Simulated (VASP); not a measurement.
# B2H in VASP: single point with r2SCAN

Aim: the single point of B2H with r2SCAN.

All numbers are computed with VASP 6.6.1; they aren't measurements. Logs are shortened: lines on timing, memory, paths and dates and some standing lists are left out, and cuts for length are marked.

## Step 1: The cell of the first run

The typed cell holds 3 atoms: a = 2.687 Å, b = 2.687 Å, c = 2.713 Å, α = 90.00°, β = 90.00°, γ = 120.00°.

## Step 2: Single point, r2SCAN

POSCAR reads:

```
B2H
1.0
    2.6865780000      0.0000000000      0.0000000000
   -1.3432890000      2.3266480000      0.0000000000
    0.0000000000      0.0000000000      2.7132660000
H B
1 2
Direct
    0.0000000000      0.0000000000      0.0000000000
    0.3333000000      0.6667000000      0.5000000000
    0.6666000000      0.3333000000      0.5000000000
```

INCAR.step1 reads:

```
  ALGO = Normal
  EDIFF = 1E-5
  ENCUT = 550
  GGA = PE
  GGA_COMPAT = False
  ISMEAR = 0
  LASPH = True
  LCHARG = False
  LREAL = False
  LWAVE = True
  NBANDS = 10
  NELM = 120
  PREC = Accurate
  SIGMA = 0.0196
```

INCAR.step2 reads:

```
  ALGO = Normal
  EDIFF = 1E-6
  ENCUT = 550
  GGA_COMPAT = False
  ISIF = 2
  ISMEAR = 0
  ISTART = 1
  LASPH = True
  LCHARG = False
  LMIXTAU = True
  LREAL = False
  LWAVE = False
  METAGGA = R2SCAN
  NBANDS = 10
  NELM = 120
  PREC = Accurate
  SIGMA = 0.0196
```

KPOINTS reads:

```
k-points
0
Gamma
  11 11 9
```

Potentials or basis: VASP PAW PBE potentials, release 64 (H, B).

The run is started by

```bash
> cat potpaw_PBE.64/H/POTCAR potpaw_PBE.64/B/POTCAR > POTCAR
> cp INCAR.step1 INCAR
> mpirun -np 1 vasp_std > vasp.out
> cp INCAR.step2 INCAR
> mpirun -np 1 vasp_std > vasp.out
```

OUTCAR:

```text
EDIFF = 1E-6
   ENCUT = 550
   ISIF = 2
   ISMEAR = 0
   ISTART = 1
   LASPH = True
   LREAL = False
   METAGGA = R2SCAN
   NELM = 120
   PREC = Accurate

 ion  position               nearest neighbor table
   1  0.000  0.000  0.000-
   2  0.333  0.667  0.500-   3 1.55   3 1.55   3 1.55
   3  0.667  0.333  0.500-   2 1.55   2 1.55   2 1.55

  LATTYP: Found a hexagonal cell.
 ALAT       =     2.6865780000
 C/A-ratio  =     1.0099338266

  Lattice vectors:

 A1 = (   2.6865780000,   0.0000000000,   0.0000000000)
 A2 = (  -1.3432890000,   2.3266480000,   0.0000000000)
 A3 = (   0.0000000000,   0.0000000000,   2.7132660000)

Analysis of symmetry for initial positions (statically):
=====================================================================
 Subroutine PRICEL returns:
 Original cell was already a primitive cell.

 Routine SETGRP: Setting up the symmetry group for a
 hexagonal supercell.

 Subroutine GETGRP returns: Found  4 space group operations
 (whereof  4 operations were pure point group operations)
 out of a pool of 24 trial point group operations.

The static configuration has the point symmetry C_2v.

Analysis of symmetry for dynamics (positions and initial velocities):
=====================================================================
 Subroutine PRICEL returns:
 Original cell was already a primitive cell.

 Routine SETGRP: Setting up the symmetry group for a
 hexagonal supercell.

 Subroutine GETGRP returns: Found  4 space group operations
 (whereof  4 operations were pure point group operations)
 out of a pool of 24 trial point group operations.

The dynamic configuration has the point symmetry C_2v.

 Subroutine INISYM returns: Found  4 space group operations
 (whereof  4 operations are pure point group operations),
 and found     1 'primitive' translations

----------------------------------------------------------------------------------------

                                     Primitive cell

  volume of cell :      16.9599

  direct lattice vectors                    reciprocal lattice vectors
     2.686578000  0.000000000  0.000000000     0.372220721  0.214901438  0.000000000
    -1.343289000  2.326648000  0.000000000     0.000000000  0.429802875  0.000000000
     0.000000000  0.000000000  2.713266000     0.000000000  0.000000000  0.368559515

  length of vectors
     2.686578000  2.686580774  2.713266000     0.429803319  0.429802875  0.368559515

  position of ions in fractional coordinates (direct lattice)
     0.000000000  0.000000000  0.000000000
     0.333300000  0.666700000  0.500000000
     0.666600000  0.333300000  0.500000000

  ion indices of the primitive-cell ions
   primitive index   ion index
                 1           1
                 2           2
                 3           3

----------------------------------------------------------------------------------------

 KPOINTS: k-points

Automatic generation of k-mesh.
 Grid dimensions read from file:
 generate k-points for:   11   11    9

 Generating k-lattice:

  Cartesian coordinates                     Fractional coordinates (reciprocal lattice)
     0.033838247  0.019536494  0.000000000     0.090909091  0.000000000  0.000000000
     0.000000000  0.039072989  0.000000000     0.000000000  0.090909091  0.000000000
     0.000000000  0.000000000  0.040951057     0.000000000  0.000000000  0.111111111

  Length of vectors
     0.039073029  0.039072989  0.040951057

  Shift w.r.t. Gamma in fractional coordinates (k-lattice)
     0.000000000  0.000000000  0.000000000

 Subroutine IBZKPT returns following result:
 ===========================================

 Found    180 irreducible k-points:

 Following reciprocal coordinates:
            Coordinates               Weight
  0.000000  0.000000  0.000000      1.000000
  0.090909  0.000000  0.000000      4.000000
  0.000000  0.090909  0.000000      2.000000
  0.181818  0.000000  0.000000      4.000000
  0.000000  0.181818  0.000000      2.000000
  0.272727  0.000000  0.000000      4.000000
[... 16 lines left out ...]
  0.454545  0.090909  0.000000      4.000000
 -0.090909 -0.454545  0.000000      2.000000
 [... further k-points ...]
   k-points           NKPTS =    180   k-points in BZ     NKDIM =    180   number of bands    NBANDS=     10
   number of dos      NEDOS =    301   number of ions     NIONS =      3
   total plane-waves  NPLWV =  13824
   dimension x,y,z NGX =    24 NGY =   24 NGZ =   24
   dimension x,y,z NGXF=    48 NGYF=   48 NGZF=   48
   ions per type =               1   2
   NGX,Y,Z   is equivalent  to a cutoff of  14.85, 14.85, 14.71 a.u.
   NGXF,Y,Z  is equivalent  to a cutoff of  29.70, 29.70, 29.41 a.u.
 SYSTEM =  unknown system
   PREC   = accura    normal or accurate (medium, high low for compatibility)
   ISTART =      1    job   : 0-new  1-cont  2-samecut
   ICHARG =      0    charge: 1-file 2-atom 10-const
   ISPIN  =      1    spin polarized calculation?
   LNONCOLLINEAR =      F non collinear calculations
   LSORBIT =      F    spin-orbit coupling
   LASPH  =      T    aspherical Exc in radial PAW
   ENCUT  =  550.0 eV  40.42 Ry    6.36 a.u.   5.14  5.14  5.19*2*pi/ulx,y,z
   NELM   =    120;   NELMIN=  2; NELMDL=  0     # of ELM steps
   EDIFF  = 0.1E-05   stopping-criterion for ELM
   LREAL  =      F    real-space projection
   EDIFFG = 0.1E-04   stopping-criterion for IOM
   NSW    =      0    number of steps for IOM
   IBRION =     -1    ionic relax: 0-MD 1-quasi-New 2-CG
   NFREE  =      0    steps in history (QN), initial steepest desc. (CG)
   ISIF   =      2    stress and relaxation
   ISYM   =      2    0-nonsym 1-usesym 2-fastsym
   POTIM  = 0.5000    time-step for ionic-motion
   TEBEG  =    0.0;   TEEND  =   0.0 temperature during run
   PSTRESS=    0.0 pullay stress
   NELECT =       7.0000    total number of electrons
   NUPDOWN=      -1.0000    fix difference up-down
   EMIN   =  10.00;   EMAX   =-10.00  energy-range for DOS
   EFERMI =   0.00;   METHOD = LEGACY
   ISMEAR =     0;   SIGMA  =   0.02  broadening in eV -4-tet -1-fermi 0-gaus
   EFERMI_NEDOS =   21; number of points for ismear=-14 and -15
   IALGO  =     38    algorithm
   IMIX   =      4    mixing-type and parameters
     AMIX     =   0.40;   BMIX     =  1.00
     AMIX_MAG =   1.60;   BMIX_MAG =  1.00
  volume/ion in A,a.u.               =       5.65        38.15
  Fermi-wavevector in a.u.,A,eV,Ry     =   1.218896  2.303380 20.214279  1.485708
  Thomas-Fermi vector in A             =   2.354167
   LORBIT       =      0    0 simple, 1 ext, 2 COOP (PROOUT), +10 PAW based schemes
   METAGGA = R2SCAN    functional components
   LHFCALC =     F    Hartree Fock is set to
   AEXX    =    0.0000 exact exchange contribution
   IVDW    =     0    specifies the selected vdW correction
   LEPSILON=     F    determine dielectric tensor
   LRPA    =     F    only Hartree local field effects (RPA)
 non-spin polarized calculation
 Gauss-broadening in eV      SIGMA  =   0.02
  energy-cutoff  :      550.00
  volume of cell :       16.96
 maximum number of plane-waves:       527
 NGX is ok and might be reduce to    24

 number of electron       7.0000000 magnetization

 Free energy of the ion-electron system (eV)
  ---------------------------------------------------
  ext. energy  EPLUGINS =         0.00000000
  ---------------------------------------------------
  free energy    TOTEN  =       -13.87265641 eV

  energy without entropy =      -13.87224690  energy(sigma->0) =      -13.87245166

 E-fermi :   5.0865     XC(G=0): -12.4863

 val. band max:        5.0751013029   @ k =   0.1818   0.0000   0.4444
 cond. band min:       5.0918378844   @ k =   0.2727   0.0000   0.1111
 fundamental gap:      0.0167365815
 Fermi energy:         5.0865244227

 k-point     1 :       0.0000    0.0000    0.0000
  band No.  band energies     occupation
      1     -10.5864      2.00000
      2       5.3511      0.00000
      3       6.7200      0.00000
      4       6.7233      0.00000
      5       8.7416      0.00000
      6      14.8593      0.00000
      7      14.8623      0.00000
      8      19.8168      0.00000
      9      21.3278      0.00000
     10      23.3643      0.00000

 k-point     2 :       0.0909    0.0000    0.0000
  band No.  band energies     occupation
      1     -10.3927      2.00000
      2       5.5625      0.00000
      3       5.8517      0.00000
      4       6.2171      0.00000
      5       8.7042      0.00000
      6      14.5806      0.00000
      7      15.7885      0.00000
      8      21.0633      0.00000
      9      21.5709      0.00000
     10      22.6544      0.00000

 k-point     3 :       0.0000    0.0909    0.0000
  band No.  band energies     occupation
      1     -10.3927      2.00000
      2       5.5625      0.00000
      3       5.8498      0.00000
      4       6.2192      0.00000
      5       8.7042      0.00000
      6      14.5821      0.00000
      7      15.7865      0.00000
      8      21.0632      0.00000
      9      21.5714      0.00000
     10      22.6542      0.00000

 k-point     4 :       0.1818    0.0000    0.0000
  band No.  band energies     occupation
      1      -9.8139      2.00000
      2       3.7247      2.00000
      3       5.1733      0.00000
      4       6.1899      0.00000
      5       8.6928      0.00000
      6      14.3158      0.00000
      7      18.0831      0.00000
      8      20.8501      0.00000
      9      21.5008      0.00000
     10      24.1726      0.00000

 k-point     5 :       0.0000    0.1818    0.0000
  band No.  band energies     occupation
      1      -9.8139      2.00000
      2       3.7235      2.00000
      3       5.1749      0.00000
      4       6.1900      0.00000
      5       8.6927      0.00000
      6      14.3164      0.00000
      7      18.0817      0.00000
      8      20.8495      0.00000
      9      21.5000      0.00000
     10      24.1739      0.00000

 k-point     6 :       0.2727    0.0000    0.0000
  band No.  band energies     occupation
      1      -8.8570      2.00000
      2       1.1746      2.00000
      3       4.1569      2.00000
      4       7.2096      0.00000
      5       8.6860      0.00000
      6      14.4023      0.00000
      7      18.5111      0.00000
      8      21.1185      0.00000
      9      21.1382      0.00000
     10      27.2675      0.00000
[... 183 lines left out ...]
 k-point    21 :      -0.0909    0.4545    0.0000
  band No.  band energies     occupation
      1      -6.6248      2.00000
      2      -2.3876      2.00000
      3       2.3356      2.00000
      4       9.0023      0.00000
      5       9.4159      0.00000
      6      14.9673      0.00000
      7      15.6742      0.00000
      8      19.6415      0.00000
      9      26.0828      0.00000
     10      26.3869      0.00000

 k-point    22 :      -0.4545    0.3636    0.0000
  band No.  band energies     occupation
      1      -6.6246      2.00000
      2      -2.3873      2.00000
      3       2.3348      2.00000
      4       9.0022      0.00000
      5       9.4152      0.00000
      6      14.9689      0.00000
      7      15.6742      0.00000
      8      19.6420      0.00000
      9      26.0841      0.00000
     10      26.3856      0.00000

 k-point    23 :       0.4545    0.0909    0.0000
  band No.  band energies     occupation
      1      -5.2867      2.00000
      2      -4.0388      2.00000
      3       2.1435      2.00000
      4       9.0062      0.00000
      5      10.3239      0.00000
      6      13.7848      0.00000
      7      15.9893      0.00000
      8      19.1988      0.00000
      9      26.0349      0.00000
     10      27.9034      0.00000

 k-point    24 :      -0.0909   -0.4545    0.0000
  band No.  band energies     occupation
      1      -5.2870      2.00000
      2      -4.0389      2.00000
      3       2.1443      2.00000
      4       9.0062      0.00000
      5      10.3252      0.00000
      6      13.7827      0.00000
      7      15.9890      0.00000
      8      19.1988      0.00000
      9      26.0360      0.00000
     10      27.9039      0.00000

 [... further k-points ...]
[... 5 lines left out ...]
  --------------------------------------------------------------------------------------
  -------------------------------------------------------------------------------------
  Total        8.6215884      8.6383935     -0.1697066      0.0000000      0.0000000      0.0000000
  in kB      814.4704964    816.0580539    -16.0319691      0.0000000      0.0000000      0.0000000
  external PRESSURE =     538.1655271 kB  Pullay stress =       0.0000000 kB

 VOLUME and BASIS-vectors are now :
 -----------------------------------------------------------------------------
  energy-cutoff  :      550.00
  volume of cell :       16.96
      direct lattice vectors                 reciprocal lattice vectors
     2.686578000  0.000000000  0.000000000     0.372220721  0.214901438  0.000000000
    -1.343289000  2.326648000  0.000000000     0.000000000  0.429802875  0.000000000
     0.000000000  0.000000000  2.713266000     0.000000000  0.000000000  0.368559515

 POSITION                                       TOTAL-FORCE (eV/Angst)
 -----------------------------------------------------------------------------------
      0.00000      0.00000      0.00000         0.000748      0.000000      0.000000
     -0.00013      1.55118      1.35663        -0.000374      0.000276      0.000000
      1.34315      0.77547      1.35663        -0.000374     -0.000276      0.000000
 -----------------------------------------------------------------------------------
    total drift:                               -0.000003      0.000000      0.000000

  FREE ENERGIE OF THE ION-ELECTRON SYSTEM (eV)
  ---------------------------------------------------
  free  energy   TOTEN  =       -13.8726564115 eV

  energy  without entropy=      -13.8722469005  energy(sigma->0) =      -13.87245166
```

It took 80 s on 1 thread of Intel Xeon (Emerald Rapids), shared host; peak memory 0.16 GiB.

What came out:

```
Free energy            : -13.8727 eV
Pressure               : 53.8 GPa
Band gap on the k mesh : zero (an odd number of electrons rules out a gap without spin polarisation)
```

Stress tensor (GPa, compression positive):
```
81.45  0.00  0.00
 0.00 81.61  0.00
 0.00  0.00 -1.60
```

Caveat: the stress differs along the axes, from -2 to 82 GPa; the PAW data sets were made with another functional, which shifts forces and pressure a little; an odd number of electrons without spin polarisation forces a metal; a magnetic or distorted state may lie lower.
